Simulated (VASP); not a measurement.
Write the native input for VASP 6.6.1 that does the following.

* Task: G0W0 quasiparticle levels
* Functional: PBE
* Potentials or basis: VASP PAW PBE potentials, release 64 (Pt_GW, S_GW)
* Cutoff: 500 eV
* k mesh: 4 × 4 × 4
* Occupations: gaussian, width 0.01 eV
* Spin: no spin polarisation
* Dipole correction: no
* GW scheme: G0W0
* GW iterations: 1
* Cutoff of the response function: 60
* Frequency points: 48
* Empty bands: 156
* Further INCAR settings: ALGO = EVGW0; EDIFF = 1e-08; NBANDS = 167

PtS2:

```
CELL_PARAMETERS angstrom
1.76444 1.01870 5.52305
-1.76444 1.01870 5.52305
0.00000 -2.03740 5.52305
ATOMIC_POSITIONS crystal
Pt 0.00000 0.00000 0.00000
S 0.25830 0.25830 0.25830
S 0.74170 0.74170 0.74170
```

The input as run:

POSCAR

```
PtS2
1.0
    1.7644429028      1.0187015849      5.5230462124
   -1.7644429028      1.0187015849      5.5230462124
    0.0000000000     -2.0374031698      5.5230462124
Pt S
1 2
Direct
    0.0000000000      0.0000000000      0.0000000000
    0.2583047870      0.2583047870      0.2583047870
    0.7416952130      0.7416952130      0.7416952130
```

INCAR.step1

```
PREC = Accurate
ENCUT = 500
EDIFF = 1E-8
ISMEAR = 0
SIGMA = 0.01
LREAL = F
LASPH = T
NELM = 100
ALGO = Normal
LWAVE = T
LCHARG = F
GGA = PE
```

INCAR.step2

```
PREC = Accurate
ENCUT = 500
EDIFF = 1E-8
ISMEAR = 0
SIGMA = 0.01
LREAL = F
LASPH = T
NELM = 1
ALGO = Exact
LWAVE = T
LCHARG = F
GGA = PE
NBANDS = 167
LOPTICS = T
ISTART = 1
```

INCAR.step3

```
PREC = Accurate
ENCUT = 500
EDIFF = 1E-8
ISMEAR = 0
SIGMA = 0.01
LREAL = F
LASPH = T
ALGO = EVGW0
LWAVE = F
LCHARG = F
GGA = PE
NELMGW = 1
NBANDS = 167
ENCUTGW = 60
NOMEGA = 48
PRECFOCK = Fast
ISTART = 1
NBANDSGW = 19
```

KPOINTS

```
Automatic mesh
0
Gamma
  4 4 4
```

Potentials or basis: VASP PAW PBE potentials, release 64 (Pt_GW, S_GW).

Run with:

```console
$ cat potpaw_PBE.64/Pt_GW/POTCAR potpaw_PBE.64/S_GW/POTCAR > POTCAR
$ cp INCAR.step1 INCAR
$ mpirun -np 1 vasp_std > vasp.out
$ cp INCAR.step2 INCAR
$ mpirun -np 1 vasp_std > vasp.out
$ cp INCAR.step3 INCAR
$ mpirun -np 1 vasp_std > vasp.out
```

It gave:

```
Quasiparticle gap                                   : 1.48 eV
Least direct quasiparticle gap                      : 1.73 eV
Band gap of the starting levels on the mesh         : 1.16 eV
Least direct gap of the starting levels on the mesh : 1.21 eV
```

Caveat: the k points lie up to 0.52 Å⁻¹ apart; bands, screening cutoff and mesh are small and nothing is extrapolated, so the quasiparticle values aren't converged; spin-orbit coupling is left out, which moves the levels of the heavy elements.

It took 21 min on 1 thread of Intel(R) Xeon(R) Platinum 8259CL CPU @ 2.50GHz (Skylake/Cascade Lake), with other jobs on the host, peak memory 0.89 GiB.
